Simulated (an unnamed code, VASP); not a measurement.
One calculation of MoOs6, two programs

```
Mo Os
1.0
     5.82742    0.00000    0.00000
     0.00000    5.82742    0.00000
     0.00000    0.00000    5.82742
Mo Os
1 6
Direct
  0.00000 0.00000 0.00000
  0.19665 0.50000 0.50000
  0.50000 0.19665 0.50000
  0.80335 0.50000 0.50000
  0.50000 0.80335 0.50000
  0.50000 0.50000 0.19665
  0.50000 0.50000 0.80335
```

Change from the starting cell: species swapped into the SiB6 type (Pm-3m, No. 221).

Alike in both runs: functional PBE; k mesh 4 × 4 × 4; occupations gaussian, width 0.1 eV; no spin polarisation.

The unnamed code relaxed the structure, and its values are those at the end. VASP's run is a single point on that final structure, the one shown.

```csv
,VASP,unnamed code
version,VASP 6.6.1,unnamed code
potentials or method,"VASP PAW PBE potentials, release 64 (Mo_sv, Os_sv_GW)","scalar-relativistic, plane waves, PAW"
plane-wave cutoff (eV),560,420
valence electrons in the cell,110,110
```

VASP gave:

* gap on the k mesh at the Fermi level (eV): none
* pressure (GPa): -0.2
* rms of the force components (eV/Å): 0.022

Task: Which values does the unnamed code return?

Result: gap on the k mesh at the Fermi level (eV): none; pressure (GPa): 0.2; rms of the force components (eV/Å): 0.013.

A gap of «none» marks a metal or a gap that the smearing closes. With one functional, cell and mesh, what is left measures potentials, basis and numerics.

Spin-orbit coupling is off throughout.

Cost of the runs:

- unnamed code: 156 s of wall time on 1 thread of an Intel Xeon at 2.5 GHz (Skylake/Cascade Lake), started by `dft run input.yaml --threads 1 --pin off --max-ram 2560MiB --backend cpu --events-out ev --progress --plain --runs-dir out`.

Each time is that of a single run on a shared host, so it is rough. The unnamed code's time covers its whole relaxation, of 11 steps. The unnamed code was a development build.
